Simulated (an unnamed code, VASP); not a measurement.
Two plane-wave programs on WS2

```
CELL_PARAMETERS angstrom
1.57900 0.91164 6.16333
-1.57900 0.91164 6.16333
0.00000 -1.82327 6.16333
ATOMIC_POSITIONS crystal
W 0.00000 0.00000 0.00000
S 0.75030 0.75030 0.75030
S 0.58100 0.58100 0.58100
```

Alike in both runs: task single point; functional r2SCAN; k mesh 12 × 12 × 12; occupations gaussian, width 0.05 eV; no spin polarisation.

```csv
,VASP,unnamed code
version,VASP 6.6.1,unnamed code
potentials or method,"VASP PAW PBE potentials, release 64 (W_sv, S)","scalar-relativistic, plane waves, PAW"
plane-wave cutoff (eV),520,500
valence electrons in the cell,26,26
```

```tsv
	VASP	unnamed code	unnamed code less VASP
gap on the k mesh at the Fermi level (eV)	1.14	1.13	-0.014
least direct gap on the mesh (eV)	2.03	2.02	-0.004
pressure (GPa)	2.8	2.6	-0.20
traceless stress, the component that is largest in VASP (GPa)	-0.80	-0.74	+0.060
rms of the force components (eV/Å)	0.254	0.255	+0.0010
```

VASP's potentials were made for PBE, not for r2SCAN. Atom by atom the forces differ by 0.011 eV/Å (rms over components).

Neither program's run includes spin-orbit coupling.

Run times:

|  | VASP | unnamed code |
| --- | --- | --- |
| wall time | not given | 93 s |
| run on | 1 core | 1 thread |
| processor | Intel Xeon Platinum 8259CL (Skylake/Cascade Lake) | Intel Xeon at 2.5 GHz (Skylake/Cascade Lake) |
| launch command | `mpirun -np 1 vasp_std > vasp.out` | `dft run input.yaml --threads 1 --pin off --max-ram 2560MiB --backend cpu --events-out ev --progress --plain --runs-dir out` |

Each time is that of a single run on a shared host, so it is rough. A time includes anything else that the run computed. The unnamed code was a development build.
